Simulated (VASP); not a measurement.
Runs of VASP 6.6.1 on Ta2S. The structure is that of space group P4/mmm (No. 123), or close to it. The cells are those of the table. 

| task | spin | cell | k mesh | cutoff (eV) | gap on the mesh (eV) | pressure (GPa) | moment (μB) | largest force (eV/Å) |
| --- | --- | --- | --- | --- | --- | --- | --- | --- |
| single point | collinear, ferromagnetic start | a = 2.791, b = 2.791, c = 7.583 Å, 3 atoms | 6 × 6 × 2 | 520 | none | (a) | 0.00 | 0.16 |
| single point | collinear, ferromagnetic start | a = 3.037, b = 3.037, c = 6.451 Å, 3 atoms | 6 × 6 × 4 | 520 | none | 157.0 | 0.00 | 59.95 |
| single point | off | a = 2.791, b = 2.791, c = 7.583 Å, 3 atoms | 6 × 6 × 4 | 520 | none | 0.0 | - | - |
| relaxation of cell and atoms | off | relaxed from a = 3.037, b = 3.037, c = 6.451 Å, 3 atoms | 6 × 6 × 4 | 600 | none | 0.0 | - | 0.01 |
| single point | off | a = 3.037, b = 3.037, c = 6.451 Å, 3 atoms | 6 × 6 × 4 | 520 | none | 157.0 | - | 59.95 |

Alike in all rows: level PBE; potentials or basis VASP PAW PBE potentials, release 64 (Ta_pv, S); smearing gaussian 0.1 eV.

Estimate the missing entries.

(a) 0.1.

Caveats: some runs use coarse meshes; spin-orbit coupling is left out, which moves the levels of the heavy elements; forces of over 1 eV/Å act on the atoms, so gaps and moduli don't describe the material at rest (some runs).

A k mesh can miss the band edges, and the runs leave out spin-orbit coupling on Ta.

A gap of «none» marks levels without a gap at the run's occupations.

Wall time of the runs with 3 atoms in the input: PBE single point (4 runs), 13 to 35 s each; PBE cell relaxation, 12 min. They ran on one MPI rank of Intel Xeon 6975P-C (Granite Rapids). Launch command: `mpirun -np 1 vasp_std > vasp.out`. The times give a sense of scale, and aren't a controlled comparison. The hosts were shared with other jobs, which can slow a run.
